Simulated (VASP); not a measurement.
A run of VASP 6.6.1 is set up as follows.

INCAR

```
ALGO = Normal
EDIFF = 1E-6
EDIFFG = -0.01
ENCUT = 600
GGA = PE
IBRION = 2
ISIF = 4
ISMEAR = 0
LASPH = T
LCHARG = F
LREAL = F
LWAVE = F
NELM = 100
NSW = 60
PREC = Accurate
SIGMA = 0.05
```

Contents of KPOINTS:

```
k-points
0
Gamma
  8 8 6
```

The input POSCAR:

```
PbO
1.0
    4.0873051937      0.0000000000      0.0000000000
    0.0000000000      4.0873051937      0.0000000000
    0.0000000000      0.0000000000      5.7344518805
Pb O
2 2
Direct
    0.5000000000      0.0000000000      0.2087262457
    0.0000000000      0.5000000000      0.7912737543
    0.0000000000      0.0000000000      0.0000000000
    0.5000000000      0.5000000000      0.0000000000
```

Potentials or basis: VASP PAW PBE potentials, release 64 (Pb_d, O).

Launch:

```bash
$ cat potpaw_PBE.64/Pb_d/POTCAR potpaw_PBE.64/O/POTCAR > POTCAR
$ mpirun -np 1 vasp_std > vasp.out
```

Predict the band gap on the k mesh.

1.79 eV (least direct gap 1.82 eV).

Forces in eV/Å, atoms in the order of the input:
```
Pb   0.000  0.000  0.005
Pb   0.000  0.000 -0.005
O    0.000  0.000  0.000
O    0.000  0.000  0.000
```

Caveat: spin-orbit coupling is left out, which moves the levels of the heavy elements. A k mesh can miss the band edges.

Run time: the PBE cell relaxation behind this (4 atoms in its input) took 6.7 min of wall time on one MPI rank of Intel Xeon Platinum 8488C (Sapphire Rapids). The host was shared with other jobs.
